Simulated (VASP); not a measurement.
Rh, 1 atom in the cell. It takes space group Immm (No. 71, orthorhombic). Conventional cell: a = 2.672 Å, b = 2.706 Å, c = 3.803 Å, α = 90.00°, β = 90.00°, γ = 90.00°. Within 3.5 Å of Rh (site symmetry mmm) lie 12 Rh at 2.67 to 2.71 Å.  This cell differs from its parent crystal: strain +0.0125 x Voigt [0, 0, 0, 1, 0, 0].

* Program: VASP 6.6.1
* Task: single point
* Functional: PBEsol
* Potentials or basis: VASP PAW PBE potentials, release 64 (Rh_pv)
* Cutoff: 520 eV
* k mesh: 22 × 22 × 22
* Occupations: gaussian, width 0.15 eV
* Spin: no spin polarisation
* Dipole correction: no
* Further INCAR settings: ALGO = Fast; EDIFF = 1e-06; NBANDS = 14

Potentials or basis: VASP PAW PBE potentials, release 64 (Rh_pv).

Launch:

```sh
$ cat potpaw_PBE.64/Rh_pv/POTCAR > POTCAR
$ mpirun -np 1 vasp_std > vasp.out
```

Hardware: 1 thread of Intel(R) Xeon(R) Platinum 8488C (Sapphire Rapids), on a shared host.

Q: How long does it take, and how much memory?

A: Wall time 3.6 min on 1 thread of Intel(R) Xeon(R) Platinum 8488C (Sapphire Rapids), on a shared host, peak memory 0.35 GiB. Counts: scf iterations 12, k points 1530.
